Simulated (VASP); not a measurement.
Wanted: the native input for a VASP 6.6.1 run.

- Task: single point
- Functional: PBEsol
- Potentials or basis: VASP PAW PBE potentials, release 64 (Ni, Cl)
- Cutoff: 600 eV
- k mesh: 4 × 4 × 4
- Occupations: fermi-dirac, width 0.1 eV
- Spin: no spin polarisation
- Dipole correction: no
- Further INCAR settings: ALGO = Normal; EDIFF = 1e-06; NBANDS = 36

The structure of Ni2Cl lies in POSCAR:

```
Ni2Cl
1.0
    0.0000000000      3.5954340000      3.5954340000
    3.5954340000      0.0000000000      3.5954340000
    3.5954340000      3.5954340000      0.0000000000
Ni Cl
4 2
Direct
    0.6250000000      0.6250000000      0.6250000000
    0.1250000000      0.6250000000      0.6250000000
    0.6250000000      0.6250000000      0.1250000000
    0.6250000000      0.1250000000      0.6250000000
    0.0000000000      0.0000000000      0.0000000000
    0.2500000000      0.2500000000      0.2500000000
```

The input as run:

INCAR

```
ALGO = Normal
EDIFF = 1E-6
ENCUT = 600
GGA = PS
GGA_COMPAT = F
ISIF = 2
ISMEAR = -1
LASPH = T
LCHARG = F
LREAL = F
LWAVE = F
NBANDS = 36
NELM = 120
PREC = Accurate
SIGMA = 0.1
```

KPOINTS

```
k-points
0
Gamma
  4 4 4
```

Potentials or basis: VASP PAW PBE potentials, release 64 (Ni, Cl).

The run is started by

```sh
$ cat potpaw_PBE.64/Ni/POTCAR potpaw_PBE.64/Cl/POTCAR > POTCAR
$ mpirun -np 1 vasp_std > vasp.out
```

Results of the run:

| Property | Result |
| --- | --- |
| Pressure | -11.1 GPa |
| Band gap on the k mesh | zero (bands 27 and 28 overlap by 0.55 eV) |

Caveat: the k points lie up to 0.38 Å⁻¹ apart, too coarse for converged energies and pressures of a metal; the PAW data sets were made with another functional, which shifts forces and pressure a little; the run has no spin polarisation.

Wall time 82 s on 1 thread of Intel Xeon 8259CL, with other jobs on the host, peak memory 0.25 GiB.
